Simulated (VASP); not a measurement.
# SrSc (Pm-3m) in VASP: relaxation of cell and atoms with LDA

Aim: the relaxation of cell and atoms of SrSc with LDA.

Everything below comes from runs of VASP 6.6.1. Logs are shortened: lines on timing, memory, paths and dates and some standing lists are left out, and cuts for length are marked.

## (1) The cell of the first run

It takes space group Pm-3m (No. 221, cubic). Conventional cell: a = 3.992 Å, b = 3.992 Å, c = 3.992 Å, α = 90.00°, β = 90.00°, γ = 90.00°. Sr (site symmetry m-3m) has 8 Sc at 3.46 Å and 6 Sr at 3.99 Å within 4.5 Å. Within 4.5 Å of Sc (site symmetry m-3m) lie 8 Sr at 3.46 Å and 6 Sc at 3.99 Å.

## (2) Relaxation of cell and atoms, LDA

File INCAR:

```
PREC = Accurate ; ENCUT = 500
EDIFF = 1E-7 ; ISMEAR = 0
SIGMA = 0.05 ; LREAL = False
LASPH = True ; NELM = 120
ALGO = Normal ; ISIF = 3
LWAVE = False ; LCHARG = False
IBRION = 2 ; NSW = 80
EDIFFG = -0.02 ; GGA_COMPAT = False
NELMIN = 4
```

File KPOINTS:

```
Automatic mesh
0
Gamma
  7 7 7
```

File POSCAR:

```
SrSc
1.0
    3.9916674312      0.0000000000      0.0000000000
    0.0000000000      3.9916674312      0.0000000000
    0.0000000000      0.0000000000      3.9916674312
Sr Sc
1 1
Direct
    0.0000000000      0.0000000000      0.0000000000
    0.5000000000      0.5000000000      0.5000000000
```

Potentials or basis: VASP PAW LDA potentials, release 64 (Sr_sv, Sc_sv).

Started as:

```console
> cat potpaw_LDA.64/Sr_sv/POTCAR potpaw_LDA.64/Sc_sv/POTCAR > POTCAR
> mpirun -np 1 vasp_std > vasp.out
```

OUTCAR:

```text
PREC = Accurate
   ENCUT = 500
   EDIFF = 1E-7
   ISMEAR = 0
   LREAL = False
   LASPH = True
   NELM = 120
   ISIF = 3
   IBRION = 2
   NSW = 80
   EDIFFG = -0.02
   NELMIN = 4

 ion  position               nearest neighbor table
   1  0.000  0.000  0.000-   2 3.46   2 3.46   2 3.46   2 3.46   2 3.46   2 3.46   2 3.46   2 3.46

   2  0.500  0.500  0.500-   1 3.46   1 3.46   1 3.46   1 3.46   1 3.46   1 3.46   1 3.46   1 3.46

  LATTYP: Found a simple cubic cell.
 ALAT       =     3.9916674312

  Lattice vectors:

 A1 = (   3.9916674312,   0.0000000000,   0.0000000000)
 A2 = (   0.0000000000,   3.9916674312,   0.0000000000)
 A3 = (   0.0000000000,   0.0000000000,   3.9916674312)

Analysis of symmetry for initial positions (statically):
=====================================================================
 Subroutine PRICEL returns:
 Original cell was already a primitive cell.

 Routine SETGRP: Setting up the symmetry group for a
 simple cubic supercell.

 Subroutine GETGRP returns: Found 48 space group operations
 (whereof 48 operations were pure point group operations)
 out of a pool of 48 trial point group operations.

The static configuration has the point symmetry O_h .

Analysis of symmetry for dynamics (positions and initial velocities):
=====================================================================
 Subroutine PRICEL returns:
 Original cell was already a primitive cell.

 Routine SETGRP: Setting up the symmetry group for a
 simple cubic supercell.

 Subroutine GETGRP returns: Found 48 space group operations
 (whereof 48 operations were pure point group operations)
 out of a pool of 48 trial point group operations.

The dynamic configuration has the point symmetry O_h .

 Subroutine INISYM returns: Found 48 space group operations
 (whereof 48 operations are pure point group operations),
 and found     1 'primitive' translations

----------------------------------------------------------------------------------------

                                     Primitive cell

  volume of cell :      63.6009

  direct lattice vectors                    reciprocal lattice vectors
     3.991667431  0.000000000  0.000000000     0.250521873  0.000000000  0.000000000
     0.000000000  3.991667431  0.000000000     0.000000000  0.250521873  0.000000000
     0.000000000  0.000000000  3.991667431     0.000000000  0.000000000  0.250521873

  length of vectors
     3.991667431  3.991667431  3.991667431     0.250521873  0.250521873  0.250521873

  position of ions in fractional coordinates (direct lattice)
     0.000000000  0.000000000  0.000000000
     0.500000000  0.500000000  0.500000000

  ion indices of the primitive-cell ions
   primitive index   ion index
                 1           1
                 2           2

----------------------------------------------------------------------------------------

 KPOINTS: Automatic mesh

Automatic generation of k-mesh.
 Grid dimensions read from file:
 generate k-points for:    7    7    7

 Generating k-lattice:

  Cartesian coordinates                     Fractional coordinates (reciprocal lattice)
     0.035788839  0.000000000  0.000000000     0.142857143  0.000000000  0.000000000
     0.000000000  0.035788839  0.000000000     0.000000000  0.142857143  0.000000000
     0.000000000  0.000000000  0.035788839     0.000000000  0.000000000  0.142857143

  Length of vectors
     0.035788839  0.035788839  0.035788839

  Shift w.r.t. Gamma in fractional coordinates (k-lattice)
     0.000000000  0.000000000  0.000000000
[... 55 lines left out ...]
   TEBEG  =    0.0;   TEEND  =   0.0 temperature during run
   PSTRESS=    0.0 pullay stress
   NELECT =      21.0000    total number of electrons
   NUPDOWN=      -1.0000    fix difference up-down
   EMIN   =  10.00;   EMAX   =-10.00  energy-range for DOS
   EFERMI =   0.00;   METHOD = LEGACY
   ISMEAR =     0;   SIGMA  =   0.05  broadening in eV -4-tet -1-fermi 0-gaus
   EFERMI_NEDOS =   21; number of points for ismear=-14 and -15
   IALGO  =     38    algorithm
   IMIX   =      4    mixing-type and parameters
     AMIX     =   0.40;   BMIX     =  1.00
     AMIX_MAG =   1.60;   BMIX_MAG =  1.00
  volume/ion in A,a.u.               =      31.80       214.60
  Fermi-wavevector in a.u.,A,eV,Ry     =   1.131515  2.138253 17.419890  1.280326
  Thomas-Fermi vector in A             =   2.268214
   LORBIT       =      0    0 simple, 1 ext, 2 COOP (PROOUT), +10 PAW based schemes
   GGA     = CA    functional components
   LHFCALC =     F    Hartree Fock is set to
   AEXX    =    0.0000 exact exchange contribution
   IVDW    =     0    specifies the selected vdW correction
   LEPSILON=     F    determine dielectric tensor
   LRPA    =     F    only Hartree local field effects (RPA)
 conjugate gradient relaxation of ions
 non-spin polarized calculation
 Gauss-broadening in eV      SIGMA  =   0.05
  energy-cutoff  :      500.00
  volume of cell :       63.60
 maximum number of plane-waves:      1630
 NGX is ok and might be reduce to    30

--------------------------------------- Ionic step        1  -------------------------------------------

 number of electron      21.0000009 magnetization

 Free energy of the ion-electron system (eV)
  ---------------------------------------------------
  ext. energy  EPLUGINS =         0.00000000
  ---------------------------------------------------
  free energy    TOTEN  =        -7.76462810 eV

  energy without entropy =       -7.75711406  energy(sigma->0) =       -7.76087108

------------------------ aborting loop because EDIFF is reached ----------------------------------------

  FORCE on cell =-STRESS in cart. coord.  units (eV):
  Direction    XX          YY          ZZ          XY          YZ          ZX
  --------------------------------------------------------------------------------------
  -------------------------------------------------------------------------------------
  Total        0.1049561      0.1049561      0.1049561      0.0000000      0.0000000      0.0000000
  in kB        2.6439618      2.6439618      2.6439618      0.0000000      0.0000000      0.0000000
  external PRESSURE =       2.6439618 kB  Pullay stress =       0.0000000 kB

 VOLUME and BASIS-vectors are now :
 -----------------------------------------------------------------------------
  energy-cutoff  :      500.00
  volume of cell :       63.60
      direct lattice vectors                 reciprocal lattice vectors
     3.991667431  0.000000000  0.000000000     0.250521873  0.000000000  0.000000000
     0.000000000  3.991667431  0.000000000     0.000000000  0.250521873  0.000000000
     0.000000000  0.000000000  3.991667431     0.000000000  0.000000000  0.250521873

 POSITION                                       TOTAL-FORCE (eV/Angst)
 -----------------------------------------------------------------------------------
      0.00000      0.00000      0.00000         0.000000      0.000000      0.000000
      1.99583      1.99583      1.99583         0.000000      0.000000      0.000000
 -----------------------------------------------------------------------------------
    total drift:                                0.000000      0.000000      0.000000

  FREE ENERGIE OF THE ION-ELECTRON SYSTEM (eV)
  ---------------------------------------------------
  free  energy   TOTEN  =        -7.7646281044 eV

  energy  without entropy=       -7.7571140563  energy(sigma->0) =       -7.76087108

--------------------------------------- Ionic step        2  -------------------------------------------

 number of electron      21.0000008 magnetization

 Free energy of the ion-electron system (eV)
  ---------------------------------------------------
  ext. energy  EPLUGINS =         0.00000000
  ---------------------------------------------------
  free energy    TOTEN  =        -7.76509571 eV

  energy without entropy =       -7.75763752  energy(sigma->0) =       -7.76136661

 E-fermi :   2.8879     XC(G=0):  -9.2747

 val. band max:        2.8731067943   @ k =   0.4286   0.4286   0.4286
 cond. band min:       2.8917270800   @ k =   0.2857   0.2857   0.2857
 fundamental gap:      0.0186202857
 Fermi energy:         2.8878568730

 k-point     1 :       0.0000    0.0000    0.0000
  band No.  band energies     occupation
      1     -46.7149      2.00000
      2     -32.1869      2.00000
      3     -25.6688      2.00000
      4     -25.6688      2.00000
      5     -25.6688      2.00000
      6     -14.2730      2.00000
      7     -14.2730      2.00000
      8     -14.2730      2.00000
      9      -1.5724      2.00000
     10       1.9604      2.00000
     11       1.9604      2.00000
     12       4.1768      0.00000
     13       4.1768      0.00000
     14       4.1768      0.00000
[... 309 lines left out ...]
      1     -46.7111      2.00000
      2     -32.1506      2.00000
      3     -25.6887      2.00000
      4     -25.6885      2.00000
      5     -25.6885      2.00000
      6     -14.4513      2.00000
      7     -14.4513      2.00000
      8     -14.4509      2.00000
      9       2.5759      2.00000
     10       2.8731      1.32347
     11       2.8731      1.32346
     12       2.9349      0.18310
     13       3.1106      0.00000
     14       3.1106      0.00000

------------------------ aborting loop because EDIFF is reached ----------------------------------------

  FORCE on cell =-STRESS in cart. coord.  units (eV):
  Direction    XX          YY          ZZ          XY          YZ          ZX
  --------------------------------------------------------------------------------------
  -------------------------------------------------------------------------------------
  Total        0.0200656      0.0200656      0.0200656     -0.0000000     -0.0000000      0.0000000
  in kB        0.5016546      0.5016546      0.5016546     -0.0000000     -0.0000000      0.0000000
  external PRESSURE =       0.5016546 kB  Pullay stress =       0.0000000 kB

 VOLUME and BASIS-vectors are now :
 -----------------------------------------------------------------------------
  energy-cutoff  :      500.00
  volume of cell :       64.09
      direct lattice vectors                 reciprocal lattice vectors
     4.001773057  0.000000000  0.000000000     0.249889233 -0.000000000  0.000000000
     0.000000000  4.001773057  0.000000000     0.000000000  0.249889233 -0.000000000
    -0.000000000  0.000000000  4.001773057    -0.000000000 -0.000000000  0.249889233

 POSITION                                       TOTAL-FORCE (eV/Angst)
 -----------------------------------------------------------------------------------
      0.00000      0.00000      0.00000        -0.000000     -0.000000      0.000000
      2.00089      2.00089      2.00089         0.000000      0.000000      0.000000
 -----------------------------------------------------------------------------------
    total drift:                                0.000000      0.000000      0.000000

  FREE ENERGIE OF THE ION-ELECTRON SYSTEM (eV)
  ---------------------------------------------------
  free  energy   TOTEN  =        -7.7650957060 eV

  energy  without entropy=       -7.7576375196  energy(sigma->0) =       -7.76136661

 reached required accuracy - stopping structural energy minimisation
```

Wall time 39 s (1 thread of Intel Xeon 8481C, shared host); peak memory 0.16 GiB.

Results:

| Item | Value |
| --- | --- |
| Free energy | -7.7651 eV |
| Relaxed volume | 32.04 Å³/atom |
| Relaxed cell | a = 4.002 Å, b = 4.002 Å, c = 4.002 Å, α = 90.00°, β = 90.00°, γ = 90.00° |
| Space group after relaxing (to 0.1 Å) | Pm-3m (No. 221) |
| Energy gained by relaxing | 0.2 meV/atom |
| Ionic steps | 2 |
| Pressure after relaxing | 0.1 GPa |
| Band gap on the k mesh | zero (an odd number of electrons rules out a gap without spin polarisation) |

Step by step:
```
step  energy change (eV)  largest force (eV/Å)  pressure (GPa)  volume (Å³)
   1              0.0000                0.0000            0.26        63.60
   2             -0.0005                0.0000            0.05        64.09
```

Final structure:
```xyz
2
Lattice="4.0018 0.0000 0.0000 0.0000 4.0018 0.0000 0.0000 0.0000 4.0018" Properties=species:S:1:pos:R:3 pbc="T T T"
Sr    0.0000    0.0000    0.0000
Sc    2.0009    2.0009    2.0009
```

Levels at points of the mesh, in eV from the Fermi level:
```
           k point  band 8  band 9  band 10  band 11  band 12  band 13  band 14
(0.00, 0.00, 0.00)  -17.16   -4.46    -0.93    -0.93     1.29     1.29     1.29
```
